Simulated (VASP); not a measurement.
# PbS (F-43m) in VASP: G0W0 quasiparticle levels with LDA

Aim: the G0W0 quasiparticle levels of PbS with LDA.

Program: VASP 6.6.1. These are calculated values, not measurements. Logs are shortened: lines on timing, memory, paths and dates and some standing lists are left out, and cuts for length are marked.

### Step 1. The cell of the first run

The structure is cubic, space group F-43m (No. 216). The conventional cell has a = 6.602 Å, b = 6.602 Å, c = 6.602 Å, α = 90.00°, β = 90.00°, γ = 90.00°. Pb (site symmetry -43m) has 4 S at 2.86 Å within 3.8 Å. S (site symmetry -43m) has 4 Pb at 2.86 Å within 3.8 Å.

### Step 2. G0W0 quasiparticle levels, LDA

File POSCAR:

```
PbS
1.0
    0.0000000000      3.3009775006      3.3009775006
    3.3009775006      0.0000000000      3.3009775006
    3.3009775006      3.3009775006      0.0000000000
Pb S
1 1
Direct
    0.0000000000      0.0000000000      0.0000000000
    0.2500000000      0.2500000000      0.2500000000
```

File INCAR.step1:

```
PREC = Accurate
ENCUT = 500
EDIFF = 1E-8
ISMEAR = 0
SIGMA = 0.01
LREAL = F
LASPH = T
NELM = 60
ALGO = Normal
LWAVE = T
LCHARG = F
GGA = CA
```

File INCAR.step2:

```
PREC = Accurate
ENCUT = 500
EDIFF = 1E-8
ISMEAR = 0
SIGMA = 0.01
LREAL = F
LASPH = T
NELM = 1
ALGO = Exact
LWAVE = T
LCHARG = F
GGA = CA
NBANDS = 281
LOPTICS = T
ISTART = 1
```

File INCAR.step3:

```
PREC = Accurate
ENCUT = 500
EDIFF = 1E-8
ISMEAR = 0
SIGMA = 0.01
LREAL = F
LASPH = T
ALGO = EVGW0
LWAVE = F
LCHARG = F
GGA = CA
NELMGW = 1
NBANDS = 281
ENCUTGW = 140.0
NOMEGA = 96
PRECFOCK = Fast
ISTART = 1
NBANDSGW = 19
OMEGAMAX = 20
```

File KPOINTS:

```
regular mesh
0
Gamma
  4 4 4
```

Potentials or basis: VASP PAW LDA potentials, release 64 (Pb_d_GW, S_GW).

Run with:

```sh
$ cat potpaw_LDA.64/Pb_d_GW/POTCAR potpaw_LDA.64/S_GW/POTCAR > POTCAR
$ cp INCAR.step1 INCAR
$ mpirun -np 1 vasp_std > vasp.out
$ cp INCAR.step2 INCAR
$ mpirun -np 1 vasp_std > vasp.out
$ cp INCAR.step3 INCAR
$ mpirun -np 1 vasp_std > vasp.out
```

OUTCAR:

```text
PREC = Accurate
   ENCUT = 500
   EDIFF = 1E-8
   ISMEAR = 0
   LREAL = F
   LASPH = T
   GGA = CA
   NELMGW = 1
   ENCUTGW = 140.0
   PRECFOCK = Fast
   ISTART = 1

 ion  position               nearest neighbor table
   1  0.000  0.000  0.000-
   2  0.250  0.250  0.250-

  LATTYP: Found a face centered cubic cell.
 ALAT       =     6.6019550012

  Lattice vectors:

 A1 = (   0.0000000000,   3.3009775006,   3.3009775006)
 A2 = (   3.3009775006,   0.0000000000,   3.3009775006)
 A3 = (   3.3009775006,   3.3009775006,   0.0000000000)

Analysis of symmetry for initial positions (statically):
=====================================================================
 Subroutine PRICEL returns:
 Original cell was already a primitive cell.

 Routine SETGRP: Setting up the symmetry group for a
 face centered cubic supercell.

 Subroutine GETGRP returns: Found 24 space group operations
 (whereof 24 operations were pure point group operations)
 out of a pool of 48 trial point group operations.

The static configuration has the point symmetry T_d .

Analysis of symmetry for dynamics (positions and initial velocities):
=====================================================================
 Subroutine PRICEL returns:
 Original cell was already a primitive cell.

 Routine SETGRP: Setting up the symmetry group for a
 face centered cubic supercell.

 Subroutine GETGRP returns: Found 24 space group operations
 (whereof 24 operations were pure point group operations)
 out of a pool of 48 trial point group operations.

The dynamic configuration has the point symmetry T_d .

 Subroutine INISYM returns: Found 24 space group operations
 (whereof 24 operations are pure point group operations),
 and found     1 'primitive' translations

----------------------------------------------------------------------------------------

                                     Primitive cell

  volume of cell :      71.9379

  direct lattice vectors                    reciprocal lattice vectors
     0.000000000  3.300977501  3.300977501    -0.151470284  0.151470284  0.151470284
     3.300977501  0.000000000  3.300977501     0.151470284 -0.151470284  0.151470284
     3.300977501  3.300977501  0.000000000     0.151470284  0.151470284 -0.151470284

  length of vectors
     4.668287150  4.668287150  4.668287150     0.262354228  0.262354228  0.262354228

  position of ions in fractional coordinates (direct lattice)
     0.000000000  0.000000000  0.000000000
     0.250000000  0.250000000  0.250000000

  ion indices of the primitive-cell ions
   primitive index   ion index
                 1           1
                 2           2

----------------------------------------------------------------------------------------

 KPOINTS: regular mesh

Automatic generation of k-mesh.
 Grid dimensions read from file:
 generate k-points for:    4    4    4

 Generating k-lattice:

  Cartesian coordinates                     Fractional coordinates (reciprocal lattice)
    -0.037867571  0.037867571  0.037867571     0.250000000  0.000000000  0.000000000
     0.037867571 -0.037867571  0.037867571     0.000000000  0.250000000  0.000000000
     0.037867571  0.037867571 -0.037867571     0.000000000  0.000000000  0.250000000

  Length of vectors
     0.065588557  0.065588557  0.065588557

  Shift w.r.t. Gamma in fractional coordinates (k-lattice)
     0.000000000  0.000000000  0.000000000

 Subroutine IBZKPT returns following result:
 ===========================================

 Found      8 irreducible k-points:

 Following reciprocal coordinates:
            Coordinates               Weight
  0.000000  0.000000  0.000000      1.000000
  0.250000  0.000000  0.000000      8.000000
  0.500000  0.000000  0.000000      4.000000
  0.250000  0.250000  0.000000      6.000000
  0.500000  0.250000  0.000000     24.000000
 -0.250000  0.250000  0.000000     12.000000
  0.500000  0.500000  0.000000      3.000000
 -0.250000  0.500000  0.250000      6.000000
   k-points           NKPTS =      8   k-points in BZ     NKDIM =     64   number of bands    NBANDS=    281
   number of dos      NEDOS =    301   number of ions     NIONS =      2
   total plane-waves  NPLWV =  46656
   dimension x,y,z NGX =    36 NGY =   36 NGZ =   36
   dimension x,y,z NGXF=    72 NGYF=   72 NGZF=   72
   ions per type =               1   1
   NGX,Y,Z   is equivalent  to a cutoff of  12.82, 12.82, 12.82 a.u.
   NGXF,Y,Z  is equivalent  to a cutoff of  25.64, 25.64, 25.64 a.u.
 SYSTEM =  unknown system
   PREC   = accura    normal or accurate (medium, high low for compatibility)
   ISTART =      1    job   : 0-new  1-cont  2-samecut
   ICHARG =      0    charge: 1-file 2-atom 10-const
   ISPIN  =      1    spin polarized calculation?
   LNONCOLLINEAR =      F non collinear calculations
   LSORBIT =      F    spin-orbit coupling
   LASPH  =      T    aspherical Exc in radial PAW
   ENCUT  =  500.0 eV  36.75 Ry    6.06 a.u.   8.51  8.51  8.51*2*pi/ulx,y,z
   NELM   =     60;   NELMIN=  2; NELMDL=  0     # of ELM steps
   EDIFF  = 0.1E-07   stopping-criterion for ELM
   LREAL  =      F    real-space projection
   EDIFFG = 0.1E-06   stopping-criterion for IOM
   NSW    =      0    number of steps for IOM
   IBRION =     -1    ionic relax: 0-MD 1-quasi-New 2-CG
   NFREE  =      0    steps in history (QN), initial steepest desc. (CG)
   ISIF   =      0    stress and relaxation
   ISYM   =      3    0-nonsym 1-usesym 2-fastsym
   POTIM  = 0.5000    time-step for ionic-motion
   TEBEG  =    0.0;   TEEND  =   0.0 temperature during run
   PSTRESS=    0.0 pullay stress
   NELECT =      22.0000    total number of electrons
   NUPDOWN=      -1.0000    fix difference up-down
   EMIN   =  10.00;   EMAX   =-10.00  energy-range for DOS
   EFERMI =   0.00;   METHOD = LEGACY
   ISMEAR =     0;   SIGMA  =   0.01  broadening in eV -4-tet -1-fermi 0-gaus
   EFERMI_NEDOS =   21; number of points for ismear=-14 and -15
   IALGO  =     38    algorithm
   IMIX   =      4    mixing-type and parameters
     AMIX     =   0.40;   BMIX     =  1.00
     AMIX_MAG =   1.60;   BMIX_MAG =  1.00
  volume/ion in A,a.u.               =      35.97       242.73
  Fermi-wavevector in a.u.,A,eV,Ry     =   1.102969  2.084308 16.552029  1.216540
  Thomas-Fermi vector in A             =   2.239420
   LORBIT       =      0    0 simple, 1 ext, 2 COOP (PROOUT), +10 PAW based schemes
   GGA     = CA    functional components
   LHFCALC =     T    Hartree Fock is set to
   PRECFOCK=fast      Normal, Fast or Accurate (Low or Medium for compatibility)
   ENCUT4O =  -1.0   cutoff for four orbital integrals eV
   NKREDX  =     1    reduce k-point grid by
   NKREDY  =     1    reduce k-point grid by
   NKREDZ  =     1    reduce k-point grid by
   AEXX    =    1.0000 exact exchange contribution
   HFSCREEN=    0.0000 screening length (either q_TF or 0.3 A-1)
   HFSCREENC=   0.0000 screening length for correlation (either q_TF or 0.3 A-1)
   ENCUTFOCK=  -1.0 apply spherical cutoff to Coloumb kernel
   IVDW    =     0    specifies the selected vdW correction
   LEPSILON=     F    determine dielectric tensor
   LRPA    =     F    only Hartree local field effects (RPA)
   LRPAFORCE           =     F    calculate RPA forces
   ENCUTGW             = 140.0    cutoff for response function in eV
   ENCUTGWSOFT         = 112.0    soft cutoff for Coulomb kernel in GW response function in eV
   ENCUTLF             =  -1.0    cutoff for local field effects
   NELMGW              =     1    number of iterations in solving QP/BSE equation
   NELMHF              =     1    number of iterations in the inner HF iteration
   NKREDLFX            =     1    NKREDLFY  =   1   NKREDLFZ  =   1
 non-spin polarized calculation
 Gauss-broadening in eV      SIGMA  =   0.01
  energy-cutoff  :      500.00
  volume of cell :       71.94
 maximum number of plane-waves:      1850
 NGX is ok and might be reduce to    36
   NGX = 17   NGY = 17   NGZ = 17
 maximum number of plane-waves:       290
 NGX is ok and might be reduce to    18

 QP shifts <psi_nk| G(iteration)W_0 |psi_nk>: iteration 1
 for sc-GW calculations column KS-energies equals QP-energies in previous step
 and V_xc(KS)=  KS-energies - (<T + V_ion + V_H > + <T+V_H+V_ion>^1  + <V_x>^1)

 k-point   1 :       0.0000    0.0000    0.0000
  band No.  KS-energies  QP-energies   sigma(KS)   V_xc(KS)     V^pw_x(r,r')   Z            occupation Imag(sigma)

      1    -137.5119    -160.4271     -28.2057       6.2345     -36.1200       0.6654       2.0000       0.5827
      2     -15.4360     -22.4533     -20.3143      -9.8602     -25.2497       0.6713       2.0000       0.2462
      3     -15.4360     -22.4533     -20.3143      -9.8602     -25.2497       0.6713       2.0000       0.2462
      4     -15.4360     -22.4533     -20.3143      -9.8602     -25.2497       0.6713       2.0000       0.2462
      5     -15.3944     -22.4267     -20.3419      -9.8313     -25.2237       0.6691       2.0000       0.1974
      6     -15.3944     -22.4267     -20.3419      -9.8313     -25.2237       0.6691       2.0000       0.1974
[... 11 lines left out ...]
     18      10.5216      10.5264      -6.6871      -6.6934      -1.9466       0.7598       0.0000      -0.4262
     19      10.5216      10.5264      -6.6871      -6.6934      -1.9466       0.7598       0.0000      -0.4262

 k-point   2 :       0.2500    0.0000    0.0000
  band No.  KS-energies  QP-energies   sigma(KS)   V_xc(KS)     V^pw_x(r,r')   Z            occupation Imag(sigma)

      1    -137.5120    -160.3773     -28.2057       6.2342     -36.1200       0.6639       2.0000       0.5825
      2     -15.4517     -22.3823     -20.2356      -9.8826     -25.2273       0.6694       2.0000       0.2575
      3     -15.4296     -22.4552     -20.3235      -9.8598     -25.2543       0.6714       2.0000       0.2416
      4     -15.4296     -22.4552     -20.3235      -9.8598     -25.2543       0.6714       2.0000       0.2416
      5     -15.3934     -22.4464     -20.3433      -9.8321     -25.2277       0.6710       2.0000       0.1994
      6     -15.3934     -22.4464     -20.3433      -9.8321     -25.2277       0.6710       2.0000       0.1994
[... 11 lines left out ...]
     18      10.0812      10.0185      -6.9646      -6.8827      -2.2643       0.7656       0.0000      -0.4113
     19      13.2135      13.3444      -7.9065      -8.0829      -2.6262       0.7420       0.0000      -0.5960

 k-point   3 :       0.5000    0.0000    0.0000
  band No.  KS-energies  QP-energies   sigma(KS)   V_xc(KS)     V^pw_x(r,r')   Z            occupation Imag(sigma)

      1    -137.5120    -160.3207     -28.2058       6.2342     -36.1200       0.6623       2.0000       0.5823
      2     -15.4673     -22.3023     -20.1596      -9.9034     -25.2057       0.6664       2.0000       0.2676
      3     -15.4252     -22.4524     -20.3271      -9.8571     -25.2524       0.6712       2.0000       0.2370
      4     -15.4252     -22.4524     -20.3271      -9.8571     -25.2524       0.6712       2.0000       0.2370
      5     -15.3902     -22.4738     -20.3501      -9.8353     -25.2381       0.6737       2.0000       0.2018
      6     -15.3902     -22.4738     -20.3501      -9.8353     -25.2381       0.6737       2.0000       0.2018
[... 11 lines left out ...]
     18       9.7652       9.8684      -8.5117      -8.6501      -3.5937       0.7455       0.0000      -0.3651
     19      11.4190      11.5390      -8.8974      -9.0547      -3.6688       0.7626       0.0000      -0.5208

 k-point   4 :       0.2500    0.2500    0.0000
  band No.  KS-energies  QP-energies   sigma(KS)   V_xc(KS)     V^pw_x(r,r')   Z            occupation Imag(sigma)
[... 64 lines left out ...]
     18      10.9085      11.0930      -8.0291      -8.2709      -3.0696       0.7627       0.0000      -0.4181
     19      11.8690      11.9696      -7.6836      -7.8149      -2.6464       0.7657       0.0000      -0.4943

 k-point   7 :       0.5000    0.5000    0.0000
  band No.  KS-energies  QP-energies   sigma(KS)   V_xc(KS)     V^pw_x(r,r')   Z            occupation Imag(sigma)

      1    -137.5116    -160.6596     -28.2060       6.2369     -36.1199       0.6721       2.0000       0.5821
      2     -15.4917     -22.2611     -20.0996      -9.9134     -25.1832       0.6646       2.0000       0.2809
      3     -15.4075     -22.5123     -20.3583      -9.8624     -25.2779       0.6769       2.0000       0.2305
      4     -15.4075     -22.5123     -20.3583      -9.8624     -25.2779       0.6769       2.0000       0.2305
      5     -15.4045     -22.4052     -20.3183      -9.8277     -25.2103       0.6673       2.0000       0.2063
      6     -15.3847     -22.5046     -20.3545      -9.8332     -25.2397       0.6767       2.0000       0.2002
[... 11 lines left out ...]
     18      11.1640      11.4012      -8.9614      -9.2794      -3.8572       0.7461       0.0000      -0.3975
     19      11.1640      11.4012      -8.9614      -9.2794      -3.8572       0.7461       0.0000      -0.3975

 k-point   8 :      -0.2500    0.5000    0.2500
  band No.  KS-energies  QP-energies   sigma(KS)   V_xc(KS)     V^pw_x(r,r')   Z            occupation Imag(sigma)

      1    -137.5117    -160.6406     -28.2059       6.2359     -36.1200       0.6715       2.0000       0.5822
      2     -15.4798     -22.2557     -20.1192      -9.9191     -25.2011       0.6643       2.0000       0.2802
      3     -15.4206     -22.4665     -20.3322      -9.8571     -25.2568       0.6726       2.0000       0.2304
      4     -15.4087     -22.5047     -20.3535      -9.8597     -25.2719       0.6762       2.0000       0.2326
      5     -15.3983     -22.4191     -20.3333      -9.8318     -25.2237       0.6685       2.0000       0.2025
      6     -15.3895     -22.4774     -20.3462      -9.8320     -25.2326       0.6741       2.0000       0.2016
[... 11 lines left out ...]
     18      10.6743      10.9742      -8.9007      -9.3053      -3.8393       0.7410       0.0000      -0.3574
     19      13.0454      13.4175      -8.8462      -9.3414      -3.3853       0.7515       0.0000      -0.6218
```

Run time: 9.7 min. Hardware: 1 thread of AMD EPYC 9R45 (Zen 5), shared host; peak memory 0.98 GiB.

What came out:

```yaml
Quasiparticle_gap: 1.14 eV
Least_direct_quasiparticle_gap: 1.72 eV
Band_gap_of_the_starting_levels_on_the_mesh: 0.60 eV
Least_direct_gap_of_the_starting_levels_on_the_mesh: 1.10 eV
```

Caveat: the k points lie up to 0.41 Å⁻¹ apart; bands, screening cutoff and mesh are small and nothing is extrapolated, so the quasiparticle values aren't converged; the structure was generated, so it needn't be the stable form of PbS; spin-orbit coupling is left out, which moves the levels of the heavy elements.
